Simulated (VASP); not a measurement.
# AlNi (Pm-3m) in VASP: relaxation of cell and atoms with PBE+D3(BJ)

Aim: the relaxation of cell and atoms of AlNi with PBE+D3(BJ).

Everything below comes from runs of VASP 6.6.1. Logs are shortened: lines on timing, memory, paths and dates and some standing lists are left out, and cuts for length are marked.

## (1) The cell of the first run

It takes space group Pm-3m (No. 221, cubic). The conventional cell has a = 2.860 Å, b = 2.860 Å, c = 2.860 Å, α = 90.00°, β = 90.00°, γ = 90.00°. Within 3.3 Å of Ni (site symmetry m-3m) lie 8 Al at 2.48 Å and 6 Ni at 2.86 Å. Al (site symmetry m-3m) has 8 Ni at 2.48 Å and 6 Al at 2.86 Å within 3.3 Å.

## (2) Relaxation of cell and atoms, PBE+D3(BJ)

Contents of INCAR:

```
SYSTEM = AlNi
ALGO = Normal
EDIFF = 1E-7
EDIFFG = -0.002
ENCUT = 600
GGA = PE
GGA_COMPAT = .FALSE.
IBRION = 2
ISIF = 3
ISMEAR = 0
IVDW = 12
LASPH = .TRUE.
LCHARG = .FALSE.
LREAL = .FALSE.
LWAVE = .FALSE.
NELM = 120
NELMIN = 4
NSW = 100
PREC = Accurate
SIGMA = 0.1
```

Contents of KPOINTS:

```
k-points
0
G
  14 14 14
  0 0 0
```

Contents of POSCAR:

```
AlNi
1.0
    2.8600000000      0.0000000000      0.0000000000
    0.0000000000      2.8600000000      0.0000000000
    0.0000000000      0.0000000000      2.8600000000
Ni Al
1 1
Direct
    0.0000000000      0.0000000000      0.0000000000
    0.5000000000      0.5000000000      0.5000000000
```

Potentials or basis: VASP PAW PBE potentials, release 64 (Ni, Al).

The run is started by

```
$ cat potpaw_PBE.64/Ni/POTCAR potpaw_PBE.64/Al/POTCAR > POTCAR
$ mpirun -np 1 vasp_std > vasp.out
```

OUTCAR:

```text
SYSTEM = AlNi
   EDIFF = 1E-7
   EDIFFG = -0.002
   ENCUT = 600
   GGA = PE
   IBRION = 2
   ISIF = 3
   ISMEAR = 0
   IVDW = 12
   LASPH = .TRUE.
   LREAL = .FALSE.
   NELM = 120
   NELMIN = 4
   NSW = 100
   PREC = Accurate
 IVDW          = 12

 ion  position               nearest neighbor table
   1  0.000  0.000  0.000-   2 2.48   2 2.48   2 2.48   2 2.48   2 2.48   2 2.48   2 2.48   2 2.48

   2  0.500  0.500  0.500-   1 2.48   1 2.48   1 2.48   1 2.48   1 2.48   1 2.48   1 2.48   1 2.48

  LATTYP: Found a simple cubic cell.
 ALAT       =     2.8600000000

  Lattice vectors:

 A1 = (   2.8600000000,   0.0000000000,   0.0000000000)
 A2 = (   0.0000000000,   2.8600000000,   0.0000000000)
 A3 = (   0.0000000000,   0.0000000000,   2.8600000000)

Analysis of symmetry for initial positions (statically):
=====================================================================
 Subroutine PRICEL returns:
 Original cell was already a primitive cell.

 Routine SETGRP: Setting up the symmetry group for a
 simple cubic supercell.

 Subroutine GETGRP returns: Found 48 space group operations
 (whereof 48 operations were pure point group operations)
 out of a pool of 48 trial point group operations.

The static configuration has the point symmetry O_h .

Analysis of symmetry for dynamics (positions and initial velocities):
=====================================================================
 Subroutine PRICEL returns:
 Original cell was already a primitive cell.

 Routine SETGRP: Setting up the symmetry group for a
 simple cubic supercell.

 Subroutine GETGRP returns: Found 48 space group operations
 (whereof 48 operations were pure point group operations)
 out of a pool of 48 trial point group operations.

The dynamic configuration has the point symmetry O_h .

 Subroutine INISYM returns: Found 48 space group operations
 (whereof 48 operations are pure point group operations),
 and found     1 'primitive' translations

----------------------------------------------------------------------------------------

                                     Primitive cell

  volume of cell :      23.3937

  direct lattice vectors                    reciprocal lattice vectors
     2.860000000  0.000000000  0.000000000     0.349650350  0.000000000  0.000000000
     0.000000000  2.860000000  0.000000000     0.000000000  0.349650350  0.000000000
     0.000000000  0.000000000  2.860000000     0.000000000  0.000000000  0.349650350

  length of vectors
     2.860000000  2.860000000  2.860000000     0.349650350  0.349650350  0.349650350

  position of ions in fractional coordinates (direct lattice)
     0.000000000  0.000000000  0.000000000
     0.500000000  0.500000000  0.500000000

  ion indices of the primitive-cell ions
   primitive index   ion index
                 1           1
                 2           2
[... 70 lines left out ...]
   ENCUT  =  600.0 eV  44.10 Ry    6.64 a.u.   5.71  5.71  5.71*2*pi/ulx,y,z
   NELM   =    120;   NELMIN=  4; NELMDL= -5     # of ELM steps
   EDIFF  = 0.1E-06   stopping-criterion for ELM
   LREAL  =      F    real-space projection
   EDIFFG = -.2E-02   stopping-criterion for IOM
   NSW    =    100    number of steps for IOM
   IBRION =      2    ionic relax: 0-MD 1-quasi-New 2-CG
   NFREE  =      1    steps in history (QN), initial steepest desc. (CG)
   ISIF   =      3    stress and relaxation
   ISYM   =      2    0-nonsym 1-usesym 2-fastsym
   POTIM  = 0.5000    time-step for ionic-motion
   TEBEG  =    0.0;   TEEND  =   0.0 temperature during run
   PSTRESS=    0.0 pullay stress
   NELECT =      13.0000    total number of electrons
   NUPDOWN=      -1.0000    fix difference up-down
   EMIN   =  10.00;   EMAX   =-10.00  energy-range for DOS
   EFERMI =   0.00;   METHOD = LEGACY
   ISMEAR =     0;   SIGMA  =   0.10  broadening in eV -4-tet -1-fermi 0-gaus
   EFERMI_NEDOS =   21; number of points for ismear=-14 and -15
   IALGO  =     38    algorithm
   IMIX   =      4    mixing-type and parameters
     AMIX     =   0.40;   BMIX     =  1.00
     AMIX_MAG =   1.60;   BMIX_MAG =  1.00
  volume/ion in A,a.u.               =      11.70        78.93
  Fermi-wavevector in a.u.,A,eV,Ry     =   1.345932  2.543443 24.647417  1.811534
  Thomas-Fermi vector in A             =   2.473805
   LORBIT       =      0    0 simple, 1 ext, 2 COOP (PROOUT), +10 PAW based schemes
   GGA     = PE    functional components
   LHFCALC =     F    Hartree Fock is set to
   AEXX    =    0.0000 exact exchange contribution
   IVDW    =    12    specifies the selected vdW correction
   LEPSILON=     F    determine dielectric tensor
   LRPA    =     F    only Hartree local field effects (RPA)
 conjugate gradient relaxation of ions
 non-spin polarized calculation
 Gauss-broadening in eV      SIGMA  =   0.10
  energy-cutoff  :      600.00
  volume of cell :       23.39
 maximum number of plane-waves:       804
 NGX is ok and might be reduce to    24

--------------------------------------- Ionic step        1  -------------------------------------------

 number of electron      13.0000010 magnetization

 Free energy of the ion-electron system (eV)
  ---------------------------------------------------
  ext. energy  EPLUGINS =         0.00000000
  ---------------------------------------------------
  free energy    TOTEN  =       -10.52450339 eV

  energy without entropy =      -10.51943145  energy(sigma->0) =      -10.52196742

------------------------ aborting loop because EDIFF is reached ----------------------------------------

 Edisp (eV)   -0.90624

 E8    (eV) :    -0.3995
[... 71 lines left out ...]
--------------------------------------- Ionic step        3  -------------------------------------------

 number of electron      13.0000008 magnetization

 Free energy of the ion-electron system (eV)
  ---------------------------------------------------
  ext. energy  EPLUGINS =         0.00000000
  ---------------------------------------------------
  free energy    TOTEN  =       -10.52162405 eV

  energy without entropy =      -10.51655672  energy(sigma->0) =      -10.51909039

 E-fermi :  10.3309     XC(G=0): -12.1695

 val. band max:       10.3234263817   @ k =   0.3571   0.2143   0.0714
 cond. band min:      10.3326212597   @ k =   0.3571   0.1429   0.1429
 fundamental gap:      0.0091948781
 Fermi energy:        10.3308590345

 k-point     1 :       0.0000    0.0000    0.0000
  band No.  band energies     occupation
      1      -0.9610      2.00000
      2       7.0135      2.00000
      3       7.0135      2.00000
      4       8.7683      2.00000
      5       8.7683      2.00000
      6       8.7683      2.00000
      7      15.9696      0.00000
      8      15.9696      0.00000
      9      15.9696      0.00000
     10      18.5684      0.00000
[... 287 lines left out ...]
 k-point    24 :       0.3571    0.2143    0.0000
  band No.  band energies     occupation
      1       2.1245      2.00000
      2       6.0144      2.00000
      3       7.4109      2.00000
      4       7.9646      2.00000
      5       8.2222      2.00000
      6       8.5702      2.00000
      7      10.2587      1.69228
      8      14.1862      0.00000
      9      18.2968      0.00000
     10      19.6769      0.00000

 [... further k-points ...]

------------------------ aborting loop because EDIFF is reached ----------------------------------------

 Edisp (eV)   -0.90925

 E8    (eV) :    -0.4009
[... 25 lines left out ...]
  FREE ENERGIE OF THE ION-ELECTRON SYSTEM (eV)
  ---------------------------------------------------
  free  energy   TOTEN  =       -11.4308761783 eV

  energy  without entropy=      -11.4258088538  energy(sigma->0) =      -11.42834252

 reached required accuracy - stopping structural energy minimisation
```

OSZICAR:

```text
N       E                     dE             d eps       ncg     rms          rms(c)
DAV:   1     0.444226995178E+02    0.44423E+02   -0.63026E+03  2408   0.155E+03
DAV:   2    -0.106042452831E+02   -0.55027E+02   -0.52599E+02  2412   0.221E+02
[... 25 lines left out ...]
DAV:   2    -0.105256081502E+02   -0.20209E-02   -0.69490E-02  2684   0.459E+00    0.510E-01
DAV:   3    -0.105216751770E+02    0.39330E-02   -0.27678E-02  2682   0.293E+00    0.611E-02
DAV:   4    -0.105216233820E+02    0.51795E-04   -0.17960E-04  2488   0.157E-01    0.752E-03
DAV:   5    -0.105216234810E+02   -0.99031E-07   -0.52372E-06  3554   0.299E-02    0.355E-03
DAV:   6    -0.105216240184E+02   -0.53746E-06   -0.26628E-07  1452   0.622E-03    0.675E-04
DAV:   7    -0.105216240492E+02   -0.30765E-07   -0.30383E-08  1212   0.275E-03
   3 F= -.11430876E+02 E0= -.11428343E+02  d E =-.128138E-03
```

Run time: 55 s. Hardware: 1 thread of Intel Xeon 8481C, shared host; peak memory 0.18 GiB.

Results:

| Quantity | Value |
| --- | --- |
| Free energy | -11.4309 eV |
| Relaxed volume | 11.66 Å³/atom |
| Relaxed cell | a = 2.857 Å, b = 2.857 Å, c = 2.857 Å, α = 90.00°, β = 90.00°, γ = 90.00° |
| Space group after relaxing (to 0.1 Å) | Pm-3m (No. 221) |
| Energy gained by relaxing | 0.1 meV/atom |
| Ionic steps | 3 |
| Pressure after relaxing | 0.0 GPa |
| Band gap on the k mesh | zero (an odd number of electrons rules out a gap without spin polarisation) |
| Dispersion energy per atom | -0.455 eV |

The path:
```tsv
step	energy change (eV)	largest force (eV/Å)	pressure (GPa)	volume (Å³)
1	0.0000	0.0000	-0.56	23.39
2	0.0000	0.0000	0.49	23.26
3	-0.0001	0.0000	0.01	23.32
```

Final structure:
```cif
data_structure
_symmetry_space_group_name_H-M 'P 1'
_symmetry_Int_Tables_number 1
_cell_length_a 2.8570
_cell_length_b 2.8570
_cell_length_c 2.8570
_cell_angle_alpha 90.000
_cell_angle_beta 90.000
_cell_angle_gamma 90.000
_cell_volume 23.32
loop_
_atom_site_label
_atom_site_type_symbol
_atom_site_fract_x
_atom_site_fract_y
_atom_site_fract_z
_atom_site_occupancy
Ni1 Ni 0.00000 0.00000 0.00000 1
Al1 Al 0.50000 0.50000 0.50000 1
```
